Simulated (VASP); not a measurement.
## InSe2: single point with PBEsol

Crystal: InSe2.

```
In Se
1.0
     3.83262    0.00000    0.00000
     0.00000    3.83262    0.00000
     0.00000    0.00000    9.33914
In Se
2 4
Direct
  0.05525 0.50000 0.70513
  0.55525 0.00000 0.29487
  0.04491 0.50000 0.36700
  0.54491 0.00000 0.63300
  0.87476 0.00000 0.99229
  0.37476 0.50000 0.00771
```

This cell differs from its parent crystal: atoms displaced along several vibrational modes.

* Program: VASP 6.6.1
* Task: single point
* Functional: PBEsol
* Potentials or basis: VASP PAW PBE potentials, release 64 (In_d, Se)
* Cutoff: 500 eV
* k mesh: 10 × 10 × 4
* Occupations: gaussian, width 0.15 eV
* Spin: no spin polarisation
* Dipole correction: no
* Further INCAR settings: ALGO = Normal; EDIFF = 1e-06; NBANDS = 34

```yaml
Pressure: 0.5 GPa
Largest_force: 0.415 eV/Å
Band_gap_on_the_k_mesh: zero (bands 25 and 26 overlap by 2.03 eV)
```

Forces on the atoms (eV/Å):
```
In   0.045  0.000  0.036
In   0.045  0.000 -0.036
Se   0.065  0.000 -0.015
Se   0.065  0.000  0.015
Se  -0.110  0.000  0.400
Se  -0.110  0.000 -0.400
```

Stress tensor (GPa, compression positive):
```
0.13 0.00 0.00
0.00 0.97 0.00
0.00 0.00 0.30
```

Levels at points of the mesh, in eV from the Fermi level:
| k point | band 22 | band 23 | band 24 | band 25 | band 26 | band 27 | band 28 | band 29 |
| --- | --- | --- | --- | --- | --- | --- | --- | --- |
| (0.00, 0.00, 0.00) | -2.04 | -1.88 | -1.82 | 0.19 | 0.74 | 2.88 | 2.95 | 3.30 |
| (0.50, 0.00, 0.00) | -2.05 | -1.43 | -1.43 | -1.02 | -1.02 | 2.00 | 2.00 | 3.03 |
| (0.00, 0.50, 0.00) | -1.98 | -1.32 | -1.32 | -1.01 | -1.01 | 1.87 | 1.87 | 3.00 |
| (0.50, 0.50, 0.00) | -3.87 | -1.65 | -1.65 | -1.09 | -1.09 | 2.68 | 2.68 | 3.86 |
| (0.00, 0.00, 0.50) | -1.78 | -1.74 | -0.93 | -0.04 | 0.84 | 1.94 | 2.88 | 2.95 |
| (0.50, 0.00, 0.50) | -1.68 | -1.03 | -1.03 | -1.00 | -1.00 | 1.31 | 1.31 | 3.53 |
| (0.00, 0.50, 0.50) | -1.72 | -1.05 | -1.05 | -0.82 | -0.82 | 1.17 | 1.17 | 3.50 |
| (0.50, 0.50, 0.50) | -3.65 | -2.53 | -2.53 | -0.85 | -0.85 | 3.33 | 3.33 | 4.66 |

It took 12 min on 1 thread of Oxide Virtual Turin-like Processor, with other jobs on the host, peak memory 0.45 GiB.

Caveat: the cell differs from its parent crystal (atoms displaced along several vibrational modes); the PAW data sets were made with another functional, which shifts forces and pressure a little; spin-orbit coupling is left out, which moves the levels of the heavy elements.
